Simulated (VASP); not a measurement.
**Cs3Pr: single point with PBE**

Crystal: Cs3Pr.

```
Cs Pr
1.0
    -3.30923    3.30923    6.65688
     3.30923   -3.30923    6.65688
     3.30923    3.30923   -6.65688
Cs Pr
3 1
Direct
  0.75000 0.25000 0.50000
  0.25000 0.75000 0.50000
  0.50000 0.50000 0.00000
  0.00000 0.00000 0.00000
```

The cell was generated, and may not be a known phase.

| Quantity | Value |
| --- | --- |
| Program | VASP 6.6.1 |
| Task | single point |
| Functional | PBE |
| Potentials or basis | VASP PAW PBE potentials, release 64 (Cs_sv, Pr_3), 4f in core |
| Cutoff | 500 eV |
| k mesh | 4 × 4 × 4 |
| Occupations | gaussian, width 0.1 eV |
| Spin | no spin polarisation |
| Dipole correction | no |
| Further INCAR settings | ALGO = Normal; EDIFF = 1e-06; NBANDS = 27 |

* Pressure: 0.2 GPa
* Band gap on the k mesh: zero (bands 19 and 20 overlap by 0.42 eV)

Stress tensor (GPa, compression positive):
```
0.17 0.00 0.00
0.00 0.17 0.00
0.00 0.00 0.26
```

Levels at points of the mesh, in eV from the Fermi level:
| k point | band 16 | band 17 | band 18 | band 19 | band 20 | band 21 | band 22 | band 23 |
| --- | --- | --- | --- | --- | --- | --- | --- | --- |
| (0.00, 0.00, 0.00) | -9.88 | -2.23 | -0.34 | -0.02 | 0.11 | 0.44 | 0.44 | 0.63 |
| (0.50, 0.00, 0.00) | -9.87 | -1.15 | -0.48 | 0.14 | 0.19 | 0.36 | 0.48 | 0.59 |
| (0.50, 0.50, 0.00) | -9.84 | -0.95 | -0.33 | -0.21 | 0.07 | 0.42 | 0.46 | 0.75 |
| (0.50, 0.50, 0.50) | -9.91 | -1.40 | -0.72 | -0.42 | -0.28 | 0.13 | 0.13 | 0.28 |

Wall time 2.2 min on 1 thread of Intel(R) Xeon(R) Platinum 8488C (Sapphire Rapids), with other jobs on the host, peak memory 0.5 GiB.

Caveat: spin-orbit coupling is left out, which moves the levels of the heavy elements; the 4f electrons are frozen in the core, so they carry no moment and show no levels. Spin polarisation is off, so any magnetic state and its effect on volume and gap are missing.
